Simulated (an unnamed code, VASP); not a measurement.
**Si: VASP beside the unnamed code**

```
CELL_PARAMETERS angstrom
0.00000 5.43000 5.43000
5.43000 0.00000 5.43000
5.43000 5.43000 0.00000
ATOMIC_POSITIONS crystal
Si 0.00222 0.99345 0.00228
Si 0.12767 0.12240 0.12798
Si 0.99852 0.00123 0.50043
Si 0.12784 0.12242 0.62218
Si 0.00146 0.50268 0.00205
Si 0.12504 0.62486 0.12485
Si 0.00216 0.50262 0.49343
Si 0.12790 0.62864 0.62182
Si 0.50002 0.00151 0.99877
Si 0.62211 0.12246 0.12800
Si 0.50017 0.00109 0.50045
Si 0.62481 0.12552 0.62512
Si 0.49362 0.50272 0.00231
Si 0.62131 0.62894 0.12852
Si 0.50024 0.49910 0.50092
Si 0.62196 0.62849 0.62207
Si 0.87494 0.37517 0.87491
```

Alike in both runs: functional PBE; k mesh 2 × 2 × 2; occupations fermi-dirac, width 0.02 eV; no spin polarisation.

The unnamed code relaxed the structure, and its values are those at the end. VASP's run is a single point on that final structure, the one shown.

|  | VASP | unnamed code |
| --- | --- | --- |
| version | VASP 6.6.1 | unnamed code |
| potentials or method | VASP PAW PBE potentials, release 64 (Si) | scalar-relativistic, plane waves, PAW |
| plane-wave cutoff (eV) | 520 | 420 |
| valence electrons in the cell | 68 | 68 |

The unnamed code gave:

```
rms of the force components (eV/Å) : 0.007
```

Question: Estimate VASP's values.

Answer: rms of the force components (eV/Å): 0.008.

With one functional, cell and mesh, what is left measures potentials, basis and numerics.

The k mesh is coarse, so the values compare programs but aren't converged.

Cost of the runs:

- unnamed code: 13 s of wall time on 1 thread of an Arm Neoverse V2, started by `dft run input.yaml --threads 1 --pin off --max-ram 3072MiB --backend cpu --events-out ev --progress --plain --runs-dir out`.

Each time is that of a single run on a shared host, so it is rough. The unnamed code's time covers its whole relaxation, of 3 steps. The unnamed code was a development build. These times show the scale of the cost.
